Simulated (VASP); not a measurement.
# MgO (I4/mmm) in VASP: single point with PBEsol

Aim: the single point of MgO with PBEsol.

Everything below comes from runs of VASP 6.6.1. Logs are shortened: lines on timing, memory, paths and dates and some standing lists are left out, and cuts for length are marked.

## (1) The cell of the first run

The structure is tetragonal, space group I4/mmm (No. 139). Conventional cell: a = 2.967 Å, b = 2.967 Å, c = 14.913 Å, α = 90.00°, β = 90.00°, γ = 90.00°. Within 2.8 Å of Mg (site symmetry 4mm) lie 5 O at 2.10 to 2.15 Å. O (site symmetry 4mm) has 5 Mg at 2.10 to 2.15 Å within 2.8 Å.

## (2) Single point, PBEsol (Ca replaced by Mg, lengths x 0.913, strained)

File INCAR:

```
SYSTEM = MgO
ALGO     = Normal         ! electronic algorithm
EDIFF    = 1E-6           ! SCF threshold, eV
ENCUT    = 520            ! plane-wave cutoff, eV
GGA      = PS             ! functional
ISIF     = 2              ! what is computed and relaxed
ISMEAR   = 0              ! smearing method
LASPH    = .True.         ! aspherical terms in the spheres
LCHARG   = .False.        ! write CHGCAR
LREAL    = .False.        ! projectors in reciprocal space
LWAVE    = .False.        ! write WAVECAR
NBANDS   = 16             ! bands
NELM     = 60             ! most SCF steps
PREC     = Accurate       ! precision mode
SIGMA    = 0.02           ! smearing width, eV
```

File KPOINTS:

```
k-points
0
Gamma
  10 10 10
  0 0 0
```

File POSCAR:

```
MgO
1.0
   -1.4833869046      1.4833869046      7.4562654556
    1.4833869046     -1.4833869046      7.4562654556
    1.4833869046      1.4833869046     -7.4562654556
Mg O
2 2
Direct
    0.3209529469      0.3209529469      0.0000000000
    0.6790470531      0.6790470531      0.0000000000
    0.1768610059      0.1768610059      0.0000000000
    0.8231389941      0.8231389941      0.0000000000
```

Potentials or basis: VASP PAW PBE potentials, release 64 (Mg, O).

Command:

```
$ cat potpaw_PBE.64/Mg/POTCAR potpaw_PBE.64/O/POTCAR > POTCAR
$ mpirun -np 1 vasp_std > vasp.out
```

OUTCAR:

```text
SYSTEM = MgO
   EDIFF = 1E-6
   ENCUT = 520
   GGA = PS
   ISIF = 2
   ISMEAR = 0
   LASPH = .True.
   LREAL = .False.
   NELM = 60
   PREC = Accurate

 ion  position               nearest neighbor table
   1  0.321  0.321  0.000-   4 2.10   4 2.10   4 2.10   4 2.10   3 2.15   2 2.98   2 2.98   2 2.98
                             2 2.98
   2  0.679  0.679  0.000-   3 2.10   3 2.10   3 2.10   3 2.10   4 2.15   1 2.98   1 2.98   1 2.98
                             1 2.98
   3  0.177  0.177  0.000-   2 2.10   2 2.10   2 2.10   2 2.10   1 2.15
   4  0.823  0.823  0.000-   1 2.10   1 2.10   1 2.10   1 2.10   2 2.15

  LATTYP: Found a body centered tetragonal cell.
 ALAT       =     2.9667738092
 C/A-ratio  =     5.0265142779

  Lattice vectors:

 A1 = (  -1.4833869046,   1.4833869046,   7.4562654556)
 A2 = (   1.4833869046,  -1.4833869046,   7.4562654556)
 A3 = (   1.4833869046,   1.4833869046,  -7.4562654556)

Analysis of symmetry for initial positions (statically):
=====================================================================
 Subroutine PRICEL returns:
 Original cell was already a primitive cell.

 Routine SETGRP: Setting up the symmetry group for a
 body centered tetragonal supercell.

 Subroutine GETGRP returns: Found 16 space group operations
 (whereof 16 operations were pure point group operations)
 out of a pool of 16 trial point group operations.

The static configuration has the point symmetry D_4h.

Analysis of symmetry for dynamics (positions and initial velocities):
=====================================================================
 Subroutine PRICEL returns:
 Original cell was already a primitive cell.

 Routine SETGRP: Setting up the symmetry group for a
 body centered tetragonal supercell.

 Subroutine GETGRP returns: Found 16 space group operations
 (whereof 16 operations were pure point group operations)
 out of a pool of 16 trial point group operations.

The dynamic configuration has the point symmetry D_4h.

 Subroutine INISYM returns: Found 16 space group operations
 (whereof 16 operations are pure point group operations),
 and found     1 'primitive' translations

----------------------------------------------------------------------------------------

                                     Primitive cell

  volume of cell :      65.6282

  direct lattice vectors                    reciprocal lattice vectors
    -1.483386905  1.483386905  7.456265456     0.000000000  0.337066478  0.067057698
     1.483386905 -1.483386905  7.456265456     0.337066478  0.000000000  0.067057698
     1.483386905  1.483386905 -7.456265456     0.337066478  0.337066478  0.000000000

  length of vectors
     7.745758062  7.745758062  7.745758062     0.343672149  0.343672149  0.476683985

  position of ions in fractional coordinates (direct lattice)
     0.320952947  0.320952947  0.000000000
     0.679047053  0.679047053  0.000000000
     0.176861006  0.176861006  0.000000000
     0.823138994  0.823138994  0.000000000

  ion indices of the primitive-cell ions
   primitive index   ion index
                 1           1
                 2           2
                 3           3
                 4           4

----------------------------------------------------------------------------------------

 KPOINTS: k-points

Automatic generation of k-mesh.
 Grid dimensions read from file:
 generate k-points for:   10   10   10

 Generating k-lattice:

  Cartesian coordinates                     Fractional coordinates (reciprocal lattice)
     0.000000000  0.033706648  0.006705770     0.100000000  0.000000000  0.000000000
     0.033706648  0.000000000  0.006705770     0.000000000  0.100000000  0.000000000
     0.033706648  0.033706648  0.000000000     0.000000000  0.000000000  0.100000000

  Length of vectors
     0.034367215  0.034367215  0.047668399

  Shift w.r.t. Gamma in fractional coordinates (k-lattice)
     0.000000000  0.000000000  0.000000000

 Subroutine IBZKPT returns following result:
 ===========================================

 Found    102 irreducible k-points:

 Following reciprocal coordinates:
            Coordinates               Weight
  0.000000  0.000000  0.000000      1.000000
  0.100000  0.000000  0.000000      8.000000
  0.200000  0.000000  0.000000      8.000000
  0.300000  0.000000  0.000000      8.000000
  0.400000  0.000000  0.000000      8.000000
  0.500000  0.000000 -0.000000      4.000000
[... 16 lines left out ...]
  0.300000  0.300000  0.000000      8.000000
  0.400000  0.300000 -0.000000     16.000000
 [... further k-points ...]
   k-points           NKPTS =    102   k-points in BZ     NKDIM =    102   number of bands    NBANDS=     16
   number of dos      NEDOS =    301   number of ions     NIONS =      4
   total plane-waves  NPLWV = 216000
   dimension x,y,z NGX =    60 NGY =   60 NGZ =   60
   dimension x,y,z NGXF=   120 NGYF=  120 NGZF=  120
   ions per type =               2   2
   NGX,Y,Z   is equivalent  to a cutoff of  12.88, 12.88, 12.88 a.u.
   NGXF,Y,Z  is equivalent  to a cutoff of  25.76, 25.76, 25.76 a.u.
 SYSTEM =  MgO
   PREC   = accura    normal or accurate (medium, high low for compatibility)
   ISTART =      0    job   : 0-new  1-cont  2-samecut
   ICHARG =      2    charge: 1-file 2-atom 10-const
   ISPIN  =      1    spin polarized calculation?
   LNONCOLLINEAR =      F non collinear calculations
   LSORBIT =      F    spin-orbit coupling
   LASPH  =      T    aspherical Exc in radial PAW
   ENCUT  =  520.0 eV  38.22 Ry    6.18 a.u.  14.40 14.40 14.40*2*pi/ulx,y,z
   NELM   =     60;   NELMIN=  2; NELMDL= -5     # of ELM steps
   EDIFF  = 0.1E-05   stopping-criterion for ELM
   LREAL  =      F    real-space projection
   EDIFFG = 0.1E-04   stopping-criterion for IOM
   NSW    =      0    number of steps for IOM
   IBRION =     -1    ionic relax: 0-MD 1-quasi-New 2-CG
   NFREE  =      0    steps in history (QN), initial steepest desc. (CG)
   ISIF   =      2    stress and relaxation
   ISYM   =      2    0-nonsym 1-usesym 2-fastsym
   POTIM  = 0.5000    time-step for ionic-motion
   TEBEG  =    0.0;   TEEND  =   0.0 temperature during run
   PSTRESS=    0.0 pullay stress
   NELECT =      16.0000    total number of electrons
   NUPDOWN=      -1.0000    fix difference up-down
   EMIN   =  10.00;   EMAX   =-10.00  energy-range for DOS
   EFERMI =   0.00;   METHOD = LEGACY
   ISMEAR =     0;   SIGMA  =   0.02  broadening in eV -4-tet -1-fermi 0-gaus
   EFERMI_NEDOS =   21; number of points for ismear=-14 and -15
   IALGO  =     38    algorithm
   IMIX   =      4    mixing-type and parameters
     AMIX     =   0.40;   BMIX     =  1.00
     AMIX_MAG =   1.60;   BMIX_MAG =  1.00
  volume/ion in A,a.u.               =      16.41       110.72
  Fermi-wavevector in a.u.,A,eV,Ry     =   1.022707  1.932637 14.230748  1.045931
  Thomas-Fermi vector in A             =   2.156401
   LORBIT       =      0    0 simple, 1 ext, 2 COOP (PROOUT), +10 PAW based schemes
   GGA     = PS    functional components
   LHFCALC =     F    Hartree Fock is set to
   AEXX    =    0.0000 exact exchange contribution
   IVDW    =     0    specifies the selected vdW correction
   LEPSILON=     F    determine dielectric tensor
   LRPA    =     F    only Hartree local field effects (RPA)
 non-spin polarized calculation
 Gauss-broadening in eV      SIGMA  =   0.02
  energy-cutoff  :      520.00
  volume of cell :       65.63
 maximum number of plane-waves:      1807
 NGX is ok and might be reduce to    60

 number of electron      16.0000003 magnetization

 Free energy of the ion-electron system (eV)
  ---------------------------------------------------
  ext. energy  EPLUGINS =         0.00000000
  ---------------------------------------------------
  free energy    TOTEN  =       -23.90818229 eV

  energy without entropy =      -23.90818229  energy(sigma->0) =      -23.90818229

 E-fermi :  -0.3025     XC(G=0):  -7.8177

 val. band max:       -0.4890887407   @ k =   0.5000   0.5000   0.5000
 cond. band min:       2.3491278802   @ k =   0.0000   0.0000   0.0000
 fundamental gap:      2.8382166209
 Fermi energy:        -0.3025427313

 k-point     1 :       0.0000    0.0000    0.0000
  band No.  band energies     occupation
      1     -16.8201      2.00000
      2     -16.0427      2.00000
      3      -3.2479      2.00000
      4      -1.3347      2.00000
      5      -1.1152      2.00000
      6      -1.1152      2.00000
[... 8 lines left out ...]
     15      12.6058      0.00000
     16      16.4284      0.00000

 k-point     2 :       0.1000    0.0000    0.0000
  band No.  band energies     occupation
      1     -16.7578      2.00000
      2     -16.0108      2.00000
      3      -3.1828      2.00000
      4      -1.7929      2.00000
      5      -1.0947      2.00000
      6      -0.9564      2.00000
[... 8 lines left out ...]
     15      12.6797      0.00000
     16      15.5180      0.00000

 k-point     3 :       0.2000    0.0000    0.0000
  band No.  band energies     occupation
      1     -16.5846      2.00000
      2     -15.9305      2.00000
      3      -3.0682      2.00000
      4      -2.6008      2.00000
      5      -1.6857      2.00000
      6      -1.0363      2.00000
[... 8 lines left out ...]
     15      12.9984      0.00000
     16      13.9772      0.00000

 k-point     4 :       0.3000    0.0000    0.0000
  band No.  band energies     occupation
      1     -16.3402      2.00000
      2     -15.8463      2.00000
      3      -3.4073      2.00000
      4      -3.3061      2.00000
      5      -1.9843      2.00000
      6      -0.9488      2.00000
[... 8 lines left out ...]
     15      12.6575      0.00000
     16      13.8134      0.00000

 k-point     5 :       0.4000    0.0000    0.0000
  band No.  band energies     occupation
      1     -16.0880      2.00000
      2     -15.8192      2.00000
      3      -3.9572      2.00000
      4      -3.8351      2.00000
      5      -1.6831      2.00000
      6      -0.9733      2.00000
[... 8 lines left out ...]
     15      12.7874      0.00000
     16      14.2525      0.00000

 k-point     6 :       0.5000    0.0000   -0.0000
  band No.  band energies     occupation
      1     -15.8987      2.00000
      2     -15.8982      2.00000
      3      -4.1098      2.00000
      4      -4.1025      2.00000
      5      -1.2946      2.00000
      6      -1.2633      2.00000
[... 8 lines left out ...]
     15      13.3258      0.00000
     16      13.5362      0.00000
[... 267 lines left out ...]
 k-point    21 :      -0.3000    0.2000   -0.0000
  band No.  band energies     occupation
      1     -16.1647      2.00000
      2     -15.7538      2.00000
      3      -3.2128      2.00000
      4      -3.1132      2.00000
      5      -2.0929      2.00000
      6      -1.8324      2.00000
[... 8 lines left out ...]
     15      12.3006      0.00000
     16      12.9103      0.00000

 k-point    22 :      -0.2000    0.2000    0.0000
  band No.  band energies     occupation
      1     -16.3775      2.00000
      2     -15.8301      2.00000
      3      -2.9648      2.00000
      4      -2.4622      2.00000
      5      -2.1965      2.00000
      6      -1.8075      2.00000
[... 8 lines left out ...]
     15      12.7119      0.00000
     16      13.1245      0.00000

 k-point    23 :       0.3000    0.3000    0.0000
  band No.  band energies     occupation
      1     -15.9866      2.00000
      2     -15.6808      2.00000
      3      -3.3029      2.00000
      4      -2.9565      2.00000
      5      -2.7066      2.00000
      6      -1.8098      2.00000
[... 8 lines left out ...]
     15      12.4784      0.00000
     16      12.5957      0.00000

 k-point    24 :       0.4000    0.3000   -0.0000
  band No.  band energies     occupation
      1     -15.8100      2.00000
      2     -15.6457      2.00000
      3      -3.5478      2.00000
      4      -3.4358      2.00000
      5      -2.4335      2.00000
      6      -1.9752      2.00000
[... 8 lines left out ...]
     15      11.8798      0.00000
     16      12.9658      0.00000

 [... further k-points ...]

------------------------ aborting loop because EDIFF is reached ----------------------------------------

  FORCE on cell =-STRESS in cart. coord.  units (eV):
  Direction    XX          YY          ZZ          XY          YZ          ZX
  --------------------------------------------------------------------------------------
  -------------------------------------------------------------------------------------
  Total       -3.6005346     -3.6005346     -0.5741835      0.0000000     -0.0000000      0.0000000
  in kB      -87.8996889    -87.8996889    -14.0175148      0.0000000     -0.0000000      0.0000000
  external PRESSURE =     -63.2722975 kB  Pullay stress =       0.0000000 kB

 VOLUME and BASIS-vectors are now :
 -----------------------------------------------------------------------------
  energy-cutoff  :      520.00
  volume of cell :       65.63
      direct lattice vectors                 reciprocal lattice vectors
    -1.483386905  1.483386905  7.456265456     0.000000000  0.337066478  0.067057698
     1.483386905 -1.483386905  7.456265456     0.337066478  0.000000000  0.067057698
     1.483386905  1.483386905 -7.456265456     0.337066478  0.337066478  0.000000000

 POSITION                                       TOTAL-FORCE (eV/Angst)
 -----------------------------------------------------------------------------------
      0.00000      0.00000      4.78622         0.000000      0.000000     -0.317575
      0.00000      0.00000     10.12631        -0.000000     -0.000000      0.317575
      0.00000      0.00000      2.63745        -0.000000     -0.000000     -0.060719
      0.00000      0.00000     12.27509        -0.000000     -0.000000      0.060719
 -----------------------------------------------------------------------------------
    total drift:                                0.000000      0.000000     -0.000000

  FREE ENERGIE OF THE ION-ELECTRON SYSTEM (eV)
  ---------------------------------------------------
  free  energy   TOTEN  =       -23.9081822896 eV

  energy  without entropy=      -23.9081822896  energy(sigma->0) =      -23.90818229
```

Run time: 5.7 min. Hardware: 1 thread of Intel Xeon 6975P-C (Granite Rapids), shared host; peak memory 0.49 GiB.

What came out:

```
Free energy            : -23.9082 eV
Pressure               : -6.3 GPa
Largest force          : 0.318 eV/Å
Band gap on the k mesh : 2.84 eV
```

Forces in eV/Å, atoms in the order of the input:
```
Mg   0.000  0.000 -0.318
Mg   0.000  0.000  0.318
O    0.000  0.000 -0.061
O    0.000  0.000  0.061
```

Stress tensor (GPa, compression positive):
```
-8.79  0.00  0.00
 0.00 -8.79  0.00
 0.00  0.00 -1.40
```

Caveat: the cell differs from its parent crystal (Ca replaced by Mg, lengths x 0.913, strained); the stress differs along the axes, from -9 to -1 GPa; the PAW data sets were made with another functional, which shifts forces and pressure a little.
